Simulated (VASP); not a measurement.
# B48N47 (a cell with a defect) in VASP: notebook, part 2 of 2

VASP 6.6.1.

**3. Single point, HSE06**

Input file POSCAR:

```
B48N47
1.0
    7.6229900000      0.0000000000      0.0000000000
    0.0000000000      8.8022710000      0.0000000000
    0.0000000000      0.0000000000      8.4065820000
B N
48 47
Direct
    0.9998200000      0.1669660000      0.0003550000
    0.9975030000      0.1670480000      0.4998020000
    0.3330960000      0.1666760000      0.0016570000
    0.3303160000      0.1640300000      0.5000140000
    0.1664700000      0.4167860000      0.0017580000
    0.1615180000      0.4126770000      0.4994760000
    0.0017320000      0.6669120000      0.9992150000
    0.0062360000      0.6672290000      0.4987490000
    0.6664210000      0.1675630000      0.0018300000
    0.6627030000      0.1721980000      0.5005150000
    0.5000430000      0.4183620000      0.0044120000
    0.4702410000      0.4251310000      0.5148900000
    0.3352380000      0.6676340000      0.0012740000
    0.3668540000      0.6047050000      0.5051860000
    0.1676120000      0.9166060000      0.9992670000
    0.1709140000      0.9147210000      0.4970250000
    0.8331360000      0.4173190000      0.0010500000
    0.8270700000      0.4188730000      0.5000350000
    0.6688120000      0.6681100000      0.9989410000
    0.6662460000      0.6726530000      0.4904170000
    0.5005960000      0.9170980000      0.9990100000
    0.4972700000      0.9175880000      0.4966180000
    0.8341640000      0.9172170000      0.9987890000
    0.8340490000      0.9181700000      0.4985740000
    0.1659460000      0.0840170000      0.2506830000
    0.1665300000      0.0814110000      0.7497460000
    0.9984270000      0.3348020000      0.2509290000
    0.9986340000      0.3327930000      0.7505630000
    0.5002230000      0.0849200000      0.2508820000
    0.4992310000      0.0822220000      0.7498890000
    0.3322710000      0.3343120000      0.2536540000
    0.3318270000      0.3308610000      0.7542490000
    0.1704520000      0.5837890000      0.2513120000
    0.1694310000      0.5813750000      0.7489200000
    0.0017910000      0.8343730000      0.2492000000
    0.0013830000      0.8324740000      0.7481600000
    0.8328270000      0.0856120000      0.2503480000
    0.8326180000      0.0827950000      0.7495370000
    0.6640080000      0.3379060000      0.2549720000
    0.6650180000      0.3316660000      0.7528560000
    0.5057180000      0.5940230000      0.2516790000
    0.5010490000      0.5797230000      0.7538390000
    0.3344220000      0.8372350000      0.2538580000
    0.3351200000      0.8296120000      0.7449650000
    0.8355160000      0.5853870000      0.2490070000
    0.8336340000      0.5829720000      0.7471760000
    0.6683980000      0.8367160000      0.2480350000
    0.6659910000      0.8325010000      0.7467080000
    0.9995330000      0.1683180000      0.1872660000
    0.9990680000      0.1658170000      0.6875920000
    0.3333760000      0.1677830000      0.1880050000
    0.3320410000      0.1647600000      0.6885670000
    0.1664300000      0.4172890000      0.1880320000
    0.1648810000      0.4143850000      0.6884760000
    0.0026890000      0.6675500000      0.1865730000
    0.0022980000      0.6657720000      0.6858030000
    0.6661510000      0.1695690000      0.1888430000
    0.6660330000      0.1663060000      0.6881780000
    0.4994540000      0.4219660000      0.1943470000
    0.4980980000      0.4112060000      0.6972000000
    0.3362760000      0.6691420000      0.1892050000
    0.3393120000      0.6597560000      0.6865110000
    0.1669170000      0.9182360000      0.1855460000
    0.1678060000      0.9146740000      0.6859640000
    0.8328220000      0.4188420000      0.1878590000
    0.8315720000      0.4163580000      0.6879420000
    0.6706240000      0.6705290000      0.1848240000
    0.6651310000      0.6648580000      0.6822480000
    0.5019720000      0.9188950000      0.1851800000
    0.5002510000      0.9160570000      0.6855650000
    0.8347960000      0.9188830000      0.1859800000
    0.8337870000      0.9160040000      0.6858580000
    0.1627080000      0.0833810000      0.4373450000
    0.1664400000      0.0833190000      0.9373120000
    0.9936290000      0.3332990000      0.4377510000
    0.9993700000      0.3335210000      0.9380700000
    0.5003780000      0.0865710000      0.4375250000
    0.4999280000      0.0838740000      0.9374960000
    0.3243560000      0.3259650000      0.4395190000
    0.3325850000      0.3332190000      0.9411430000
    0.1724610000      0.5779400000      0.4359950000
    0.1682740000      0.5832310000      0.9375710000
    0.0014440000      0.8333580000      0.4357440000
    0.0007390000      0.8333970000      0.9359620000
    0.8312580000      0.0858640000      0.4372030000
    0.8330360000      0.0837820000      0.9372560000
    0.6582720000      0.3419370000      0.4401820000
    0.6665830000      0.3336830000      0.9406300000
    0.5022330000      0.5837690000      0.9400500000
    0.3355390000      0.8444670000      0.4316720000
    0.3343270000      0.8328530000      0.9356110000
    0.8328800000      0.5852040000      0.4351900000
    0.8342810000      0.5838990000      0.9357480000
    0.6680620000      0.8369960000      0.4344550000
    0.6674630000      0.8337470000      0.9347860000
```

Input file INCAR.step1:

```
PREC = Accurate
ENCUT = 520
EDIFF = 1E-5
ISMEAR = -1
SIGMA = 0.05
LREAL = Auto
LASPH = True
NELM = 120
ALGO = Normal
ISIF = 2
LWAVE = True
LCHARG = False
NBANDS = 242
GGA = PE
NELECT = 380.0
ISYM = -1
GGA_COMPAT = False
```

Input file INCAR.step2:

```
PREC = Accurate
ENCUT = 520
EDIFF = 1E-6
ISMEAR = -1
SIGMA = 0.05
LREAL = Auto
LASPH = True
NELM = 120
ALGO = Normal
ISIF = 2
LWAVE = False
LCHARG = False
GGA = PE
LHFCALC = True
HFSCREEN = 0.2079
PRECFOCK = Fast
NBANDS = 242
ISTART = 1
NELECT = 380.0
ISYM = -1
GGA_COMPAT = False
```

Input file KPOINTS:

```
explicit points
1
Reciprocal
  0.25000000   0.25000000   0.25000000 1
```

Potentials or basis: VASP PAW PBE potentials, release 64 (B, N).

Command:

```console
cat potpaw_PBE.64/B/POTCAR potpaw_PBE.64/N/POTCAR > POTCAR
cp INCAR.step1 INCAR
mpirun -np 1 vasp_std > vasp.out
cp INCAR.step2 INCAR
mpirun -np 1 vasp_std > vasp.out
```

OUTCAR:

```text
PREC = Accurate
   ENCUT = 520
   EDIFF = 1E-6
   ISMEAR = -1
   LREAL = Auto
   LASPH = True
   NELM = 120
   ISIF = 2
   GGA = PE
   LHFCALC = True
   HFSCREEN = 0.2079
   PRECFOCK = Fast
   ISTART = 1
   NELECT = 380.0
   ISYM = -1

 ion  position               nearest neighbor table
   1  1.000  0.167  0.000-  76 1.56  86 1.56  74 1.56  49 1.57
   2  0.998  0.167  0.500-  85 1.55  73 1.55  75 1.55  50 1.58
   3  0.333  0.167  0.002-  80 1.55  78 1.56  74 1.56  51 1.57
   4  0.330  0.164  0.500-  79 1.51  73 1.55  77 1.56  52 1.59
   5  0.166  0.417  0.002-  80 1.55  82 1.56  76 1.56  53 1.57
   6  0.162  0.413  0.499-  79 1.54  75 1.55  81 1.55  54 1.59
   7  0.002  0.667  0.999-  82 1.56  84 1.56  93 1.56  55 1.58
   8  0.006  0.667  0.499-  83 1.56  56 1.57  81 1.58  92 1.60
   9  0.666  0.168  0.002-  88 1.55  78 1.56  86 1.57  57 1.57
  10  0.663  0.172  0.501-  77 1.54  87 1.58  58 1.58  85 1.58
  11  0.500  0.418  0.004-  89 1.55  88 1.57  80 1.57  59 1.60
  12  0.470  0.425  0.515-  79 1.55  60 1.55  87 1.73  14 1.77
  13  0.335  0.668  0.001-  91 1.56  89 1.56  82 1.57  61 1.58
  14  0.367  0.605  0.505-  81 1.61  62 1.61  12 1.77
  15  0.168  0.917  0.999-  74 1.56  84 1.56  91 1.56  63 1.57
  16  0.171  0.915  0.497-  90 1.50  83 1.56  73 1.57  64 1.59
  17  0.833  0.417  0.001-  88 1.55  76 1.56  93 1.57  65 1.57
[... 70 lines left out ...]
  88  0.667  0.334  0.941-   9 1.55  17 1.55  11 1.57  40 1.58
  89  0.502  0.584  0.940-  19 1.55  11 1.55  13 1.56  42 1.57
  90  0.336  0.844  0.432-  22 1.49  43 1.50  16 1.50
  91  0.334  0.833  0.936-  13 1.56  21 1.56  15 1.56  44 1.60
  92  0.833  0.585  0.435-  20 1.56  18 1.56  45 1.57   8 1.60
  93  0.834  0.584  0.936-  19 1.56   7 1.56  17 1.57  46 1.59
  94  0.668  0.837  0.434-  20 1.52  24 1.55  47 1.57  22 1.57
  95  0.667  0.834  0.935-  19 1.55  23 1.56  21 1.56  48 1.58

IMPORTANT INFORMATION: All symmetrisations will be switched off!
NOSYMM: (Re-)initialisation of all symmetry stuff for point group C_1.

[... 268 lines left out ...]
   NKREDY  =     1    reduce k-point grid by
   NKREDZ  =     1    reduce k-point grid by
   AEXX    =    0.2500 exact exchange contribution
   HFSCREEN=    0.2079 screening length (either q_TF or 0.3 A-1)
   HFSCREENC=   0.2079 screening length for correlation (either q_TF or 0.3 A-1)
   ENCUTFOCK=  -1.0 apply spherical cutoff to Coloumb kernel
   IVDW    =     0    specifies the selected vdW correction
   LEPSILON=     F    determine dielectric tensor
   LRPA    =     F    only Hartree local field effects (RPA)
 non-spin polarized calculation
  energy-cutoff  :      520.00
  volume of cell :      564.08
 maximum number of plane-waves:     15183
 NGX is ok and might be reduce to    56

 number of electron     380.0000000 magnetization

 Free energy of the ion-electron system (eV)
  ---------------------------------------------------
  ext. energy  EPLUGINS =         0.00000000
  ---------------------------------------------------
  free energy    TOTEN  =      -945.71482179 eV

  energy without entropy =     -945.71482179  energy(sigma->0) =     -945.71482179

 E-fermi :  10.4222     XC(G=0): -10.4728

 val. band max:        9.2167837473   @ k =   0.2500   0.2500   0.2500
 cond. band min:      12.3159483137   @ k =   0.2500   0.2500   0.2500
 fundamental gap:      3.0991645664
 Fermi energy:        10.4222211289

 k-point     1 :       0.2500    0.2500    0.2500
  band No.  band energies     occupation
      1     -15.3963      2.00000
      2     -14.6999      2.00000
      3     -14.5631      2.00000
      4     -14.4203      2.00000
      5     -13.8894      2.00000
      6     -13.7350      2.00000
[... 194 lines left out ...]
    201      15.4699      0.00000
    202      15.5381      0.00000
 [bands above 202 left out]

------------------------ aborting loop because EDIFF is reached ----------------------------------------

  FORCE on cell =-STRESS in cart. coord.  units (eV):
  Direction    XX          YY          ZZ          XY          YZ          ZX
  --------------------------------------------------------------------------------------
  -------------------------------------------------------------------------------------
  Total       -6.9194664      9.2475686     -1.4762900     11.5320400    -11.1757758     -1.7474798
  in kB      -19.6536696     26.2662821     -4.1931725     32.7549683    -31.7430551     -4.9634450
  external PRESSURE =       0.8064800 kB  Pullay stress =       0.0000000 kB

 VOLUME and BASIS-vectors are now :
 -----------------------------------------------------------------------------
  energy-cutoff  :      520.00
  volume of cell :      564.08
      direct lattice vectors                 reciprocal lattice vectors
     7.622990000  0.000000000  0.000000000     0.131182121  0.000000000  0.000000000
     0.000000000  8.802271000  0.000000000     0.000000000  0.113607045  0.000000000
     0.000000000  0.000000000  8.406582000     0.000000000  0.000000000  0.118954410

 POSITION                                       TOTAL-FORCE (eV/Angst)
 -----------------------------------------------------------------------------------
      7.62162      1.46968      0.00298        -0.002357      0.003197     -0.018057
      7.60396      1.47040      4.20163        -0.000030     -0.010944     -0.030194
      2.53919      1.46713      0.01393         0.000604      0.005077     -0.016972
      2.51800      1.44384      4.20341        -0.013473      0.016538     -0.040448
      1.26900      3.66866      0.01478         0.006029     -0.001208     -0.017961
      1.23125      3.63249      4.19889        -0.009405     -0.016706     -0.043952
[... 87 lines left out ...]
      5.09263      7.36747      3.65228         0.039403      0.021420      0.023174
      5.08806      7.33887      7.85836         0.001846     -0.007344      0.029465
 -----------------------------------------------------------------------------------
    total drift:                               -0.004726      0.000667      0.047313

  FREE ENERGIE OF THE ION-ELECTRON SYSTEM (eV)
  ---------------------------------------------------
  free  energy   TOTEN  =      -945.7148217915 eV

  energy  without entropy=     -945.7148217914  energy(sigma->0) =     -945.71482179
```

Wall time 38 min (1 thread of AMD EPYC 7R43 (Zen 3), shared host); peak memory 0.84 GiB.

Results:

```yaml
Free_energy: -945.7148 eV
Largest_force: 0.245 eV/Å
```

Forces in eV/Å, atoms in the order of the input:
```
B   -0.002  0.003 -0.018
B    0.000 -0.011 -0.030
B    0.001  0.005 -0.017
B   -0.013  0.017 -0.040
B    0.006 -0.001 -0.018
B   -0.009 -0.017 -0.044
B    0.001  0.005 -0.019
B   -0.008  0.008 -0.010
B   -0.003  0.006 -0.019
B   -0.014 -0.017 -0.024
B    0.002  0.008 -0.022
B   -0.153 -0.047  0.076
B    0.004  0.004 -0.017
B    0.001 -0.235  0.071
B   -0.003  0.004 -0.012
B    0.048  0.017 -0.056
B   -0.004 -0.003 -0.020
B   -0.014 -0.002 -0.016
B   -0.005  0.002 -0.017
B    0.050  0.094 -0.074
B   -0.001  0.005 -0.014
B   -0.057 -0.002 -0.058
B   -0.002  0.005 -0.018
B   -0.015 -0.005 -0.026
B    0.000 -0.003 -0.011
B    0.009  0.004 -0.023
B   -0.004 -0.005 -0.020
B    0.003  0.001 -0.025
B    0.002  0.007 -0.013
B   -0.001  0.001 -0.024
B   -0.012 -0.013 -0.016
B    0.006  0.003 -0.018
B    0.007 -0.009 -0.011
B   -0.003 -0.007 -0.023
B    0.013  0.004 -0.011
B    0.008  0.000 -0.022
B    0.004  0.004 -0.014
B    0.002  0.004 -0.024
B   -0.012  0.011 -0.018
B   -0.010  0.009 -0.028
B    0.024  0.078 -0.073
B   -0.019  0.001 -0.037
B    0.014  0.007  0.032
B    0.010  0.021 -0.026
B   -0.008 -0.009 -0.003
B   -0.003 -0.003 -0.024
B   -0.010  0.003 -0.001
B   -0.003  0.005 -0.024
N   -0.005  0.001  0.017
N   -0.006  0.006  0.023
N    0.003  0.000  0.015
N   -0.001 -0.004  0.032
N    0.004  0.003  0.019
N    0.006  0.006  0.025
N   -0.011  0.003  0.022
N    0.001 -0.001  0.017
N   -0.002 -0.010  0.014
N    0.001  0.009  0.027
N    0.004 -0.024  0.014
N    0.010  0.010  0.029
N   -0.020  0.002 -0.001
N    0.042 -0.011  0.037
N   -0.009  0.002  0.011
N   -0.004 -0.004  0.027
N    0.002  0.001  0.020
N    0.001  0.005  0.020
N    0.000 -0.002  0.017
N   -0.010 -0.012  0.045
N   -0.002  0.003  0.014
N    0.002 -0.001  0.031
N   -0.010 -0.005  0.019
N    0.000  0.004  0.023
N    0.006  0.018  0.020
N    0.002 -0.005  0.020
N    0.035  0.009  0.019
N    0.003 -0.002  0.018
N    0.004  0.007  0.021
N    0.002 -0.006  0.020
N   -0.001  0.003  0.035
N   -0.006 -0.006  0.010
N    0.001 -0.053  0.002
N   -0.003 -0.002  0.014
N    0.009 -0.003  0.015
N    0.002 -0.005  0.021
N    0.020 -0.001  0.016
N    0.004 -0.006  0.020
N    0.056 -0.025  0.010
N    0.002 -0.005  0.015
N   -0.004 -0.009  0.010
N   -0.014  0.148 -0.024
N    0.000 -0.012  0.024
N    0.018 -0.004  0.011
N    0.000 -0.001  0.027
N    0.039  0.021  0.023
N    0.002 -0.007  0.029
```

Levels at points of the mesh, in eV from the Fermi level:
```tsv
k point	band 187	band 188	band 189	band 190	band 191	band 192	band 193	band 194
(0.25, 0.25, 0.25)	-4.66	-4.39	-3.89	-1.21	1.89	3.02	3.70	3.91
```

Caveat: the cell carries a net charge on a neutralising background, which shifts energy and pressure; the cell is charged against a uniform background, so pressure and absolute levels hang on convention; the PAW data sets were made with another functional, which shifts forces and pressure a little.
